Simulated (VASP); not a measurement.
# HfB2 (P6/mmm) in VASP: further runs

Runs on HfB2. Level: LDA. Tasks: relaxation of cell and atoms, single point.

Everything below comes from runs of VASP 6.6.1. Logs are shortened: lines on timing, memory, paths and dates and some standing lists are left out, and cuts for length are marked.

## 1. The cell of the first run

Symmetry: P6/mmm, No. 191, hexagonal system. The conventional cell has a = 3.140 Å, b = 3.140 Å, c = 3.480 Å, α = 90.00°, β = 90.00°, γ = 120.00°. Within 3.3 Å of Hf (site symmetry 6/mmm) lie 12 B at 2.51 Å and 6 Hf at 3.14 Å. Within 2.4 Å of B (site symmetry -6m2) lie 3 B at 1.81 Å.

## 2. Relaxation of cell and atoms, LDA, target pressure 5 GPa, at which the enthalpy is minimised

INCAR reads:

```
ALGO = Normal ; EDIFF = 1E-7
EDIFFG = -0.01 ; ENCUT = 500
GGA_COMPAT = F ; IBRION = 2
ISIF = 3 ; ISMEAR = 0
LASPH = T ; LCHARG = F
LREAL = F ; LWAVE = F
NELM = 120 ; NELMIN = 4
NSW = 80 ; PREC = Accurate
PSTRESS = 50.0 ; SIGMA = 0.15
```

KPOINTS reads:

```
k-points
0
Gamma
  11 11 8
```

POSCAR reads:

```
HfB2
1.0
    3.1400000000      0.0000000000      0.0000000000
   -1.5700000000      2.7193200000      0.0000000000
    0.0000000000      0.0000000000      3.4800000000
Hf B
1 2
Direct
    0.0000000000      0.0000000000      0.0000000000
    0.3333333333      0.6666666667      0.5000000000
    0.6666666667      0.3333333333      0.5000000000
```

Potentials or basis: VASP PAW LDA potentials, release 64 (Hf_pv, B).

Started as:

```
> cat potpaw_LDA.64/Hf_pv/POTCAR potpaw_LDA.64/B/POTCAR > POTCAR
> mpirun -np 1 vasp_std > vasp.out
```

OUTCAR:

```text
EDIFF = 1E-7
   EDIFFG = -0.01
   ENCUT = 500
   IBRION = 2
   ISIF = 3
   ISMEAR = 0
   LASPH = T
   LREAL = F
   NELM = 120
   NELMIN = 4
   NSW = 80
   PREC = Accurate
   PSTRESS = 50.0

 ion  position               nearest neighbor table
   1  0.000  0.000  0.000-   2 2.51   3 2.51   2 2.51   3 2.51   3 2.51   3 2.51   2 2.51   2 2.51
                             3 2.51   3 2.51   2 2.51   2 2.51
   2  0.333  0.667  0.500-   3 1.81   3 1.81   3 1.81   1 2.51   1 2.51   1 2.51   1 2.51   1 2.51
                             1 2.51
   3  0.667  0.333  0.500-   2 1.81   2 1.81   2 1.81   1 2.51   1 2.51   1 2.51   1 2.51   1 2.51
                             1 2.51

  LATTYP: Found a hexagonal cell.
 ALAT       =     3.1400000000
 C/A-ratio  =     1.1082802548

  Lattice vectors:

 A1 = (   3.1400000000,   0.0000000000,   0.0000000000)
 A2 = (  -1.5700000000,   2.7193200000,   0.0000000000)
 A3 = (   0.0000000000,   0.0000000000,   3.4800000000)

Analysis of symmetry for initial positions (statically):
=====================================================================
 Subroutine PRICEL returns:
 Original cell was already a primitive cell.

 Routine SETGRP: Setting up the symmetry group for a
 hexagonal supercell.

 Subroutine GETGRP returns: Found 24 space group operations
 (whereof 24 operations were pure point group operations)
 out of a pool of 24 trial point group operations.

The static configuration has the point symmetry D_6h.

Analysis of symmetry for dynamics (positions and initial velocities):
=====================================================================
 Subroutine PRICEL returns:
 Original cell was already a primitive cell.

 Routine SETGRP: Setting up the symmetry group for a
 hexagonal supercell.

 Subroutine GETGRP returns: Found 24 space group operations
 (whereof 24 operations were pure point group operations)
 out of a pool of 24 trial point group operations.

The dynamic configuration has the point symmetry D_6h.

 Subroutine INISYM returns: Found 24 space group operations
 (whereof 24 operations are pure point group operations),
 and found     1 'primitive' translations

----------------------------------------------------------------------------------------

                                     Primitive cell

  volume of cell :      29.7146

  direct lattice vectors                    reciprocal lattice vectors
     3.140000000  0.000000000  0.000000000     0.318471338  0.183869497  0.000000000
    -1.570000000  2.719320000  0.000000000     0.000000000  0.367738994  0.000000000
     0.000000000  0.000000000  3.480000000     0.000000000  0.000000000  0.287356322

  length of vectors
     3.140000000  3.140000201  3.480000000     0.367739017  0.367738994  0.287356322

  position of ions in fractional coordinates (direct lattice)
     0.000000000  0.000000000  0.000000000
     0.333333333  0.666666667  0.500000000
     0.666666667  0.333333333  0.500000000

  ion indices of the primitive-cell ions
   primitive index   ion index
                 1           1
                 2           2
                 3           3

----------------------------------------------------------------------------------------

 KPOINTS: k-points

Automatic generation of k-mesh.
 Grid dimensions read from file:
 generate k-points for:   11   11    8

 Generating k-lattice:

  Cartesian coordinates                     Fractional coordinates (reciprocal lattice)
     0.028951940  0.016715409  0.000000000     0.090909091  0.000000000  0.000000000
     0.000000000  0.033430818  0.000000000     0.000000000  0.090909091  0.000000000
     0.000000000  0.000000000  0.035919540     0.000000000  0.000000000  0.125000000

  Length of vectors
     0.033430820  0.033430818  0.035919540

  Shift w.r.t. Gamma in fractional coordinates (k-lattice)
     0.000000000  0.000000000  0.000000000

 Subroutine IBZKPT returns following result:
 ===========================================

 Found     80 irreducible k-points:

 Following reciprocal coordinates:
            Coordinates               Weight
  0.000000  0.000000  0.000000      1.000000
  0.090909  0.000000  0.000000      6.000000
  0.181818  0.000000  0.000000      6.000000
  0.272727  0.000000  0.000000      6.000000
  0.363636  0.000000  0.000000      6.000000
  0.454545  0.000000  0.000000      6.000000
[... 16 lines left out ...]
  0.090909  0.090909  0.125000     12.000000
  0.181818  0.090909  0.125000     24.000000
 [... further k-points ...]
   k-points           NKPTS =     80   k-points in BZ     NKDIM =     80   number of bands    NBANDS=     12
   number of dos      NEDOS =    301   number of ions     NIONS =      3
   total plane-waves  NPLWV =  16128
   dimension x,y,z NGX =    24 NGY =   24 NGZ =   28
   dimension x,y,z NGXF=    48 NGYF=   48 NGZF=   56
   ions per type =               1   2
   NGX,Y,Z   is equivalent  to a cutoff of  12.71, 12.71, 13.38 a.u.
   NGXF,Y,Z  is equivalent  to a cutoff of  25.41, 25.41, 26.75 a.u.
 SYSTEM =  unknown system
   PREC   = accura    normal or accurate (medium, high low for compatibility)
   ISTART =      0    job   : 0-new  1-cont  2-samecut
   ICHARG =      2    charge: 1-file 2-atom 10-const
   ISPIN  =      1    spin polarized calculation?
   LNONCOLLINEAR =      F non collinear calculations
   LSORBIT =      F    spin-orbit coupling
   LASPH  =      T    aspherical Exc in radial PAW
   ENCUT  =  500.0 eV  36.75 Ry    6.06 a.u.   5.72  5.72  6.34*2*pi/ulx,y,z
   NELM   =    120;   NELMIN=  4; NELMDL= -5     # of ELM steps
   EDIFF  = 0.1E-06   stopping-criterion for ELM
   LREAL  =      F    real-space projection
   EDIFFG = -.1E-01   stopping-criterion for IOM
   NSW    =     80    number of steps for IOM
   IBRION =      2    ionic relax: 0-MD 1-quasi-New 2-CG
   NFREE  =      1    steps in history (QN), initial steepest desc. (CG)
   ISIF   =      3    stress and relaxation
   ISYM   =      2    0-nonsym 1-usesym 2-fastsym
   POTIM  = 0.5000    time-step for ionic-motion
   TEBEG  =    0.0;   TEEND  =   0.0 temperature during run
   PSTRESS=   50.0 pullay stress
   NELECT =      16.0000    total number of electrons
   NUPDOWN=      -1.0000    fix difference up-down
   EMIN   =  10.00;   EMAX   =-10.00  energy-range for DOS
   EFERMI =   0.00;   METHOD = LEGACY
   ISMEAR =     0;   SIGMA  =   0.15  broadening in eV -4-tet -1-fermi 0-gaus
   EFERMI_NEDOS =   21; number of points for ismear=-14 and -15
   IALGO  =     38    algorithm
   IMIX   =      4    mixing-type and parameters
     AMIX     =   0.40;   BMIX     =  1.00
     AMIX_MAG =   1.60;   BMIX_MAG =  1.00
  volume/ion in A,a.u.               =       9.90        66.84
  Fermi-wavevector in a.u.,A,eV,Ry     =   1.331860  2.516850 24.134692  1.773850
  Thomas-Fermi vector in A             =   2.460838
   LORBIT       =      0    0 simple, 1 ext, 2 COOP (PROOUT), +10 PAW based schemes
   GGA     = CA    functional components
   LHFCALC =     F    Hartree Fock is set to
   AEXX    =    0.0000 exact exchange contribution
   IVDW    =     0    specifies the selected vdW correction
   LEPSILON=     F    determine dielectric tensor
   LRPA    =     F    only Hartree local field effects (RPA)
 conjugate gradient relaxation of ions
 non-spin polarized calculation
 Gauss-broadening in eV      SIGMA  =   0.15
  energy-cutoff  :      500.00
  volume of cell :       29.71
 maximum number of plane-waves:       769
 NGX is ok and might be reduce to    24

--------------------------------------- Ionic step        1  -------------------------------------------

 number of electron      15.9999998 magnetization

 Free energy of the ion-electron system (eV)
  ---------------------------------------------------
  ext. energy  EPLUGINS =         0.00000000
  ---------------------------------------------------
  free energy    TOTEN  =       -28.92361522 eV

  energy without entropy =      -28.92174981  energy(sigma->0) =      -28.92268251

------------------------ aborting loop because EDIFF is reached ----------------------------------------

  FORCE on cell =-STRESS in cart. coord.  units (eV):
  Direction    XX          YY          ZZ          XY          YZ          ZX
  --------------------------------------------------------------------------------------
  -------------------------------------------------------------------------------------
  Total       -1.7975860     -1.7975863     -1.8228998      0.0000000      0.0000000     -0.0000000
  in kB      -96.9239371    -96.9239536    -98.2888298      0.0000000      0.0000000     -0.0000000
  external PRESSURE =    -147.3789068 kB  Pullay stress =      50.0000000 kB
[... 297 lines left out ...]
  enthalpy is  TOTEN    =       -28.0732740149 eV   P V=        0.8785812429

--------------------------------------- Ionic step        9  -------------------------------------------

 number of electron      16.0000001 magnetization

 Free energy of the ion-electron system (eV)
  ---------------------------------------------------
  ext. energy  EPLUGINS =         0.00000000
  ---------------------------------------------------
  free energy    TOTEN  =       -28.95070871 eV

  energy without entropy =      -28.94906103  energy(sigma->0) =      -28.94988487

 E-fermi :   7.9787     XC(G=0): -12.9814

 val. band max:        7.8474968592   @ k =   0.0909   0.0000   0.2500
 cond. band min:       8.0934925445   @ k =   0.2727   0.1818   0.0000
 fundamental gap:      0.2459956853
 Fermi energy:         7.9786822021

 k-point     1 :       0.0000    0.0000    0.0000
  band No.  band energies     occupation
      1     -22.2023      2.00000
      2     -21.6221      2.00000
      3     -21.6221      2.00000
      4      -5.7565      2.00000
      5       4.9816      2.00000
      6       5.0781      2.00000
      7       5.0781      2.00000
      8       5.4856      2.00000
      9      12.3299      0.00000
     10      12.3299      0.00000
     11      13.0474      0.00000
     12      13.0474      0.00000
[... 331 lines left out ...]
 k-point    24 :       0.1818    0.0909    0.1250
  band No.  band energies     occupation
      1     -22.1760      2.00000
      2     -22.0556      2.00000
      3     -21.7371      2.00000
      4      -4.3096      2.00000
      5       2.7557      2.00000
      6       3.8537      2.00000
      7       4.5837      2.00000
      8       6.6846      2.00000
      9       8.9799      0.00000
     10      11.7584      0.00000
     11      12.5840      0.00000
     12      13.5048      0.00000

 [... further k-points ...]

------------------------ aborting loop because EDIFF is reached ----------------------------------------

  FORCE on cell =-STRESS in cart. coord.  units (eV):
  Direction    XX          YY          ZZ          XY          YZ          ZX
  --------------------------------------------------------------------------------------
  -------------------------------------------------------------------------------------
  Total        0.8771218      0.8771219      0.8765695      0.0000000      0.0000000      0.0000000
  in kB       49.9849440     49.9849526     49.9534720      0.0000000      0.0000000      0.0000000
  external PRESSURE =      -0.0255438 kB  Pullay stress =      50.0000000 kB
[... 18 lines left out ...]
  FREE ENERGIE OF THE ION-ELECTRON SYSTEM (eV)
  ---------------------------------------------------
  free  energy   TOTEN  =       -28.9507087057 eV

  energy  without entropy=      -28.9490610327  energy(sigma->0) =      -28.94988487

  enthalpy is  TOTEN    =       -28.0733227472 eV   P V=        0.8773859586

 reached required accuracy - stopping structural energy minimisation
```

Wall time 58 s (1 thread of Intel Xeon (Emerald Rapids), shared host); peak memory 0.16 GiB.

Results:

```
Free energy                                                : -28.9507 eV
Relaxed volume                                             : 9.37 Å³/atom
Relaxed cell                                               : a = 3.087 Å, b = 3.087 Å, c = 3.407 Å, α = 90.00°, β = 90.00°, γ = 120.00°
Space group after relaxing (to 0.1 Å)                      : P6/mmm (No. 191)
Energy change on relaxing (the run minimises the enthalpy) : -9.0 meV/atom
Ionic steps                                                : 9
Pressure after relaxing                                    : 5.0 GPa
Band gap on the k mesh                                     : zero (bands 8 and 9 overlap by 1.11 eV)
```

Step by step:
| step | energy change (eV) | largest force (eV/Å) | pressure (GPa) | volume (Å³) |
| --- | --- | --- | --- | --- |
| 1 | 0.0000 | 0.0000 | -9.74 | 29.71 |
| 2 | 0.2144 | 0.0000 | 32.60 | 25.97 |
| 3 | -0.0279 | 0.0000 | 4.66 | 28.15 |
| 4 | -0.0270 | 0.0000 | 4.98 | 28.12 |
| 5 | -0.0260 | 0.0000 | 5.31 | 28.09 |
| 6 | -0.0261 | 0.0000 | 5.34 | 28.08 |
| 7 | -0.0261 | 0.0000 | 5.33 | 28.08 |
| 8 | -0.0282 | 0.0000 | 4.59 | 28.15 |
| 9 | -0.0271 | 0.0000 | 5.00 | 28.11 |

Final structure:
```yaml
crystal:
  lattice:
    - [3.08694, 0.00000, 0.00000]
    - [-1.54347, 2.67337, 0.00000]
    - [0.00000, 0.00000, 3.40678]
  atoms:
    - { symbol: Hf, position: [0.00000, 0.00000, 0.00000] }
    - { symbol: B, position: [0.33333, 0.66667, 0.50000] }
    - { symbol: B, position: [0.66667, 0.33333, 0.50000] }
```

Caveat: the cell is relaxed towards a set pressure, so the run minimises the enthalpy, not the energy; spin-orbit coupling is left out, which moves the levels of the heavy elements.

[end of part 1 of 2]

The gap in the log of VASP goes by the Fermi energy; the results here count the filled bands.